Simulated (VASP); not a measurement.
# Si (Fd-3m) in VASP: notebook

Runs on Si. Level: PBEsol. Tasks: elastic constants.

All numbers are computed with VASP 6.6.1; they aren't measurements. Logs are shortened: lines on timing, memory, paths and dates and some standing lists are left out, and cuts for length are marked.

**1. The cell of the first run**

Symmetry: Fd-3m, No. 227, cubic system. The conventional cell has a = 5.318 Å, b = 5.318 Å, c = 5.318 Å, α = 90.00°, β = 90.00°, γ = 90.00°. Within 3.0 Å of Si (site symmetry -43m) lie 4 Si at 2.30 Å.

**2. Elastic constants, PBEsol**

INCAR

```
PREC = Accurate
ENCUT = 600
EDIFF = 1E-8
ISMEAR = 0
SIGMA = 0.01
LREAL = False
LASPH = True
NELM = 60
ALGO = Normal
ISIF = 3
LWAVE = False
LCHARG = True
GGA = PS
NBANDS = 11
IBRION = 6
NFREE = 2
POTIM = 0.015
NSW = 1
```

KPOINTS

```
regular mesh
0
Gamma
  8 8 8
```

POSCAR

```
Si
1.0
    0.0000000000      2.6587691374      2.6587691374
    2.6587691374      0.0000000000      2.6587691374
    2.6587691374      2.6587691374      0.0000000000
Si
2
Direct
    0.2500000000      0.2500000000      0.2500000000
    0.0000000000      0.0000000000      0.0000000000
```

Potentials or basis: VASP PAW PBE potentials, release 64 (Si).

Command:

```bash
cat potpaw_PBE.64/Si/POTCAR > POTCAR
mpirun -np 1 vasp_std > vasp.out
```

OUTCAR:

```text
PREC = Accurate
   ENCUT = 600
   EDIFF = 1E-8
   ISMEAR = 0
   LREAL = False
   LASPH = True
   NELM = 60
   ISIF = 3
   GGA = PS
   IBRION = 6
   NFREE = 2
   POTIM = 0.015
   NSW = 1

 ion  position               nearest neighbor table
   1  0.250  0.250  0.250-   2 2.30   2 2.30   2 2.30   2 2.30
   2  0.000  0.000  0.000-   1 2.30   1 2.30   1 2.30   1 2.30

  LATTYP: Found a face centered cubic cell.
 ALAT       =     5.3175382748

  Lattice vectors:

 A1 = (   0.0000000000,   2.6587691374,   2.6587691374)
 A2 = (   2.6587691374,   0.0000000000,   2.6587691374)
 A3 = (   2.6587691374,   2.6587691374,   0.0000000000)

Analysis of symmetry for initial positions (statically):
=====================================================================
 Subroutine PRICEL returns:
 Original cell was already a primitive cell.

 Routine SETGRP: Setting up the symmetry group for a
 face centered cubic supercell.

 Subroutine GETGRP returns: Found 48 space group operations
 (whereof 24 operations were pure point group operations)
 out of a pool of 48 trial point group operations.

The static configuration has the point symmetry T_d .
 The point group associated with its full space group is O_h .

Analysis of symmetry for dynamics (positions and initial velocities):
=====================================================================
 Subroutine PRICEL returns:
 Original cell was already a primitive cell.

 Routine SETGRP: Setting up the symmetry group for a
 face centered cubic supercell.

 Subroutine GETGRP returns: Found 48 space group operations
 (whereof 24 operations were pure point group operations)
 out of a pool of 48 trial point group operations.

The dynamic configuration has the point symmetry T_d .
 The point group associated with its full space group is O_h .

 Subroutine INISYM returns: Found 48 space group operations
 (whereof 24 operations are pure point group operations),
 and found     1 'primitive' translations

----------------------------------------------------------------------------------------

                                     Primitive cell

  volume of cell :      37.5900

  direct lattice vectors                    reciprocal lattice vectors
     0.000000000  2.658769137  2.658769137    -0.188056944  0.188056944  0.188056944
     2.658769137  0.000000000  2.658769137     0.188056944 -0.188056944  0.188056944
     2.658769137  2.658769137  0.000000000     0.188056944  0.188056944 -0.188056944

  length of vectors
     3.760067373  3.760067373  3.760067373     0.325724183  0.325724183  0.325724183

  position of ions in fractional coordinates (direct lattice)
     0.250000000  0.250000000  0.250000000
     0.000000000  0.000000000  0.000000000

  ion indices of the primitive-cell ions
   primitive index   ion index
                 1           1
                 2           2

----------------------------------------------------------------------------------------

 KPOINTS: regular mesh

Automatic generation of k-mesh.
 Grid dimensions read from file:
 generate k-points for:    8    8    8

 Generating k-lattice:

  Cartesian coordinates                     Fractional coordinates (reciprocal lattice)
    -0.023507118  0.023507118  0.023507118     0.125000000  0.000000000  0.000000000
     0.023507118 -0.023507118  0.023507118     0.000000000  0.125000000  0.000000000
     0.023507118  0.023507118 -0.023507118     0.000000000  0.000000000  0.125000000

  Length of vectors
     0.040715523  0.040715523  0.040715523

  Shift w.r.t. Gamma in fractional coordinates (k-lattice)
     0.000000000  0.000000000  0.000000000

 Subroutine IBZKPT returns following result:
 ===========================================

 Found     29 irreducible k-points:

 Following reciprocal coordinates:
            Coordinates               Weight
  0.000000  0.000000  0.000000      1.000000
  0.125000  0.000000  0.000000      8.000000
  0.250000  0.000000  0.000000      8.000000
  0.375000  0.000000  0.000000      8.000000
  0.500000  0.000000  0.000000      4.000000
  0.125000  0.125000  0.000000      6.000000
[... 16 lines left out ...]
  0.500000  0.250000  0.125000     48.000000
 -0.375000  0.250000  0.125000     24.000000
 [... further k-points ...]
[... 40 lines left out ...]
  Fermi-wavevector in a.u.,A,eV,Ry     =   0.977419  1.847054 12.998303  0.955348
  Thomas-Fermi vector in A             =   2.108115
   LORBIT       =      0    0 simple, 1 ext, 2 COOP (PROOUT), +10 PAW based schemes
   GGA     = PS    functional components
   LHFCALC =     F    Hartree Fock is set to
   AEXX    =    0.0000 exact exchange contribution
   IVDW    =     0    specifies the selected vdW correction
   LEPSILON=     F    determine dielectric tensor
   LRPA    =     F    only Hartree local field effects (RPA)
 finite differences with symmetry
 non-spin polarized calculation
 Gauss-broadening in eV      SIGMA  =   0.01
  energy-cutoff  :      600.00
  volume of cell :       37.59
 maximum number of plane-waves:      1283
   NGX = 15   NGY = 15   NGZ = 15

--------------------------------------- Ionic step        1  -------------------------------------------

 number of electron       7.9999999 magnetization

 Free energy of the ion-electron system (eV)
  ---------------------------------------------------
  ext. energy  EPLUGINS =         0.00000000
  ---------------------------------------------------
  free energy    TOTEN  =       -11.43516405 eV

  energy without entropy =      -11.43516405  energy(sigma->0) =      -11.43516405

------------------------ aborting loop because EDIFF is reached ----------------------------------------

  FORCE on cell =-STRESS in cart. coord.  units (eV):
  Direction    XX          YY          ZZ          XY          YZ          ZX
  --------------------------------------------------------------------------------------
  -------------------------------------------------------------------------------------
  Total        1.6716634      1.6716634      1.6716634      0.0000000      0.0000000     -0.0000000
  in kB       71.2504357     71.2504357     71.2504357      0.0000000      0.0000000     -0.0000000
  external PRESSURE =      71.2504357 kB  Pullay stress =       0.0000000 kB
[... 89 lines left out ...]
  FREE ENERGIE OF THE ION-ELECTRON SYSTEM (eV)
  ---------------------------------------------------
  free  energy   TOTEN  =       -11.4051994001 eV

  energy  without entropy=      -11.4051994001  energy(sigma->0) =      -11.40519940

[... ionic steps 4 to 12 ...]

--------------------------------------- Ionic step       13  -------------------------------------------

 number of electron       7.9999999 magnetization

------------------------ aborting loop because EDIFF is reached ----------------------------------------
[... 67 lines left out ...]
--------------------------------------- Ionic step       15  -------------------------------------------

 number of electron       8.0000000 magnetization

 Free energy of the ion-electron system (eV)
  ---------------------------------------------------
  ext. energy  EPLUGINS =         0.00000000
  ---------------------------------------------------
  free energy    TOTEN  =       -11.43345176 eV

  energy without entropy =      -11.43345176  energy(sigma->0) =      -11.43345176

 E-fermi :   6.5633     XC(G=0):  -9.7970

 val. band max:        6.5245290821   @ k =   0.0000   0.0000   0.0000
 cond. band min:       6.8431627338   @ k =   0.0000   0.3750   0.3750
 fundamental gap:      0.3186336517
 Fermi energy:         6.5632856935

 k-point     1 :       0.0000    0.0000    0.0000
  band No.  band energies     occupation
      1      -5.9889      2.00000
      2       6.3767      2.00000
      3       6.4512      2.00000
      4       6.5245      2.00000
      5       8.9476      0.00000
      6       8.9887      0.00000
      7       9.0314      0.00000
      8      10.5105      0.00000
      9      14.1688      0.00000
     10      14.1703      0.00000
     11      14.4235      0.00000
[... 309 lines left out ...]
 k-point    24 :      -0.3750    0.2500    0.1250
  band No.  band energies     occupation
      1      -2.8877      2.00000
      2      -0.6517      2.00000
      3       2.7781      2.00000
      4       4.1465      2.00000
      5       9.4628      0.00000
      6       9.5792      0.00000
      7      12.4836      0.00000
      8      13.6396      0.00000
      9      14.0438      0.00000
     10      17.1603      0.00000
     11      18.5331      0.00000

 [... further k-points ...]

------------------------ aborting loop because EDIFF is reached ----------------------------------------

  FORCE on cell =-STRESS in cart. coord.  units (eV):
  Direction    XX          YY          ZZ          XY          YZ          ZX
  --------------------------------------------------------------------------------------
  -------------------------------------------------------------------------------------
  Total        1.6707850      1.6754967      1.6754967      0.0000000      0.1936790      0.0000000
  in kB       71.2129966     71.4138228     71.4138228      0.0000000      8.2550783      0.0000000
  external PRESSURE =      71.3468807 kB  Pullay stress =       0.0000000 kB
[... 17 lines left out ...]
  FREE ENERGIE OF THE ION-ELECTRON SYSTEM (eV)
  ---------------------------------------------------
  free  energy   TOTEN  =       -11.4334517638 eV

  energy  without entropy=      -11.4334517638  energy(sigma->0) =      -11.43345176

 INTERNAL STRAIN TENSORS FROM STRAINED CELLS
 ============================================

 INTERNAL STRAIN TENSOR FOR ION    1 for displacements in x,y,z  (eV/Angst):
          X           Y           Z          XY          YZ          ZX
  --------------------------------------------------------------------------------
  x     0.00000    -0.00000    -0.00000     0.00000   -12.91858     0.00000
  y    -0.00000    -0.00000    -0.00000     0.00000     0.00000   -12.91858
  z    -0.00000    -0.00000    -0.00000   -12.91851    -0.00000     0.00000

 INTERNAL STRAIN TENSORS FROM DISPLACED ATOMS
 ============================================

 INTERNAL STRAIN TENSOR FOR ION    1 for displacements in x,y,z  (eV/Angst):
          X           Y           Z          XY          YZ          ZX
  --------------------------------------------------------------------------------
  x    -0.00000    -0.00000    -0.00000     0.00000   -12.91201     0.00000
  y    -0.00000     0.00000    -0.00000     0.00000     0.00000   -12.91201
  z    -0.00000    -0.00000    -0.00000   -12.91201     0.00000     0.00000

 INTERNAL STRAIN TENSOR FOR ION    2 for displacements in x,y,z  (eV/Angst):
          X           Y           Z          XY          YZ          ZX
  --------------------------------------------------------------------------------
  x     0.00000     0.00000     0.00000     0.00000    12.91201     0.00000
  y     0.00000    -0.00000     0.00000     0.00000     0.00000    12.91201
  z     0.00000     0.00000     0.00000    12.91201     0.00000     0.00000

 Eigenvectors and eigenvalues of the dynamical matrix
 ----------------------------------------------------

   1 f  =   16.275574 THz   102.262448 2PiTHz  542.894714 cm-1    67.310336 meV
             X         Y         Z           dx          dy          dz
      1.329385  1.329385  1.329385     0.000000   -0.707107    0.000000
      0.000000  0.000000  0.000000     0.000000    0.707107    0.000000
[... 21 lines left out ...]
   6 f  =    0.000000 THz     0.000000 2PiTHz    0.000000 cm-1     0.000000 meV
             X         Y         Z           dx          dy          dz
      1.329385  1.329385  1.329385     0.000000    0.000000    0.707107
      0.000000  0.000000  0.000000     0.000000    0.000000    0.707107

--------------------------------------------------------------------------------------------------------

 ELASTIC MODULI CONTR FROM IONIC RELAXATION (kBar)
 Direction    XX          YY          ZZ          XY          YZ          ZX
 --------------------------------------------------------------------------------
 XX          -0.0000     -0.0000     -0.0000     -0.0000     -0.0000     -0.0000
 YY          -0.0000     -0.0000     -0.0000     -0.0000     -0.0000      0.0000
 ZZ          -0.0000     -0.0000     -0.0000     -0.0000     -0.0000     -0.0000
 XY          -0.0000     -0.0000     -0.0000   -466.8861      0.0000      0.0000
 YZ          -0.0000     -0.0000     -0.0000      0.0000   -466.8861      0.0000
 ZX          -0.0000      0.0000     -0.0000      0.0000      0.0000   -466.8861
 --------------------------------------------------------------------------------

 TOTAL ELASTIC MODULI (kBar)
 Direction    XX          YY          ZZ          XY          YZ          ZX
 --------------------------------------------------------------------------------
 XX        1773.2136    846.7275    846.7275     -0.0000     -0.0000      0.0000
 YY         846.7275   1773.2136    846.7275     -0.0000     -0.0000      0.0000
 ZZ         846.7275    846.7275   1773.2136     -0.0000     -0.0000     -0.0000
 XY          -0.0000     -0.0000     -0.0000    766.6424     -0.0000     -0.0000
 YZ          -0.0000     -0.0000     -0.0000     -0.0000    766.6424     -0.0000
 ZX           0.0000      0.0000     -0.0000     -0.0000     -0.0000    766.6424
 --------------------------------------------------------------------------------
```

It took 3 min on 1 thread of Intel Xeon 6975P-C (Granite Rapids), shared host; peak memory 0.25 GiB.

Results:

| Quantity | Value |
| --- | --- |
| Elastic constants C11, C12, C44 | 184, 92, 77 GPa |
| Voigt bulk modulus | 123 GPa |
| Highest phonon frequency at Γ | 543 cm⁻¹ |

Phonon frequencies in cm⁻¹ (negative: imaginary):
```tsv
q point	frequencies
(0.000, 0.000, 0.000)	0 0 0 543 543 543
```

Elastic tensor in Voigt notation (GPa, in the Cartesian axes of the cell as first typed):
```
184  92  92   0   0   0
 92 184  92   0   0   0
 92  92 184   0   0   0
  0   0   0  77   0   0
  0   0   0   0  77   0
  0   0   0   0   0  77
```

Clamped-ion elastic tensor (GPa):
```
184  92  92   0   0   0
 92 184  92   0   0   0
 92  92 184   0   0   0
  0   0   0 123   0   0
  0   0   0   0 123   0
  0   0   0   0   0 123
```

Note on the elastic constants: the cell is under a pressure of 7.1 GPa, the mean of the first three numbers on the first "in kB" line of OUTCAR. By convention, VASP's IBRION = 6 tables give the curvature of the energy in logarithmic strain, while the moduli and stability follow from the slopes of stress against strain. In a stressed cell the two differ by the pressure in the nine constants of the upper-left block (C11, C12, …, C33). So 7.1 GPa was added to those nine, and the others, such as C44, are unchanged. That makes C11 184 GPa in place of 177, and the Voigt bulk modulus 123 GPa in place of 116. The table in the OUTCAR excerpt is as VASP printed it.

Caveat: the cell is under stress, which shifts elastic constants; the PAW data sets were made with another functional, which shifts forces and pressure a little.

**3. Elastic constants, PBEsol**

This run uses another cell than the first one, of 19.28 Å³/atom.

INCAR

```
PREC = Accurate ; ENCUT = 600
EDIFF = 1E-8 ; ISMEAR = 0
SIGMA = 0.01 ; LREAL = False
LASPH = True ; NELM = 100
ALGO = Normal ; ISIF = 3
LWAVE = False ; LCHARG = False
GGA = PS ; IBRION = 6
NFREE = 2 ; POTIM = 0.015
NSW = 1
```

KPOINTS

```
Automatic mesh
0
Gamma
  8 8 8
```

POSCAR

```
Si
1.0
    0.0000000000      2.6813629223      2.6813629223
    2.6813629223      0.0000000000      2.6813629223
    2.6813629223      2.6813629223      0.0000000000
Si
2
Direct
    0.2500000000      0.2500000000      0.2500000000
    0.0000000000      0.0000000000      0.0000000000
```

Potentials or basis: VASP PAW PBE potentials, release 64 (Si).

Command:

```bash
cat potpaw_PBE.64/Si/POTCAR > POTCAR
mpirun -np 1 vasp_std > vasp.out
```

Run time: 2.4 min. Hardware: 1 thread of Intel Xeon 6975P-C (Granite Rapids), shared host; peak memory 0.23 GiB.

It converged, with:

```
Elastic constants C11, C12, C44 : 173, 80, 76 GPa
Voigt bulk modulus              : 111 GPa
Highest phonon frequency at Γ   : 529 cm⁻¹
```

Phonon frequencies in cm⁻¹ (negative: imaginary):
```csv
q point,frequencies
"(0.000, 0.000, 0.000)",0 0 0 529 529 529
```

Elastic tensor in Voigt notation (GPa, in the Cartesian axes of the cell as first typed):
```
173  80  80   0   0   0
 80 173  80   0   0   0
 80  80 173   0   0   0
  0   0   0  76   0   0
  0   0   0   0  76   0
  0   0   0   0   0  76
```

Clamped-ion elastic tensor (GPa):
```
173  80  80   0   0   0
 80 173  80   0   0   0
 80  80 173   0   0   0
  0   0   0 115   0   0
  0   0   0   0 115   0
  0   0   0   0   0 115
```

Note on the elastic constants: here the cell is under a pressure of 4.2 GPa, so 4.2 GPa was added to the nine constants of the upper-left block (C11, C12, …, C33). That makes C11 173 GPa in place of 169, and the Voigt bulk modulus 111 GPa in place of 107.

Caveat: the cell is under stress, which shifts elastic constants; the PAW data sets were made with another functional, which shifts forces and pressure a little.

(Part 1 of 2 ends here.)
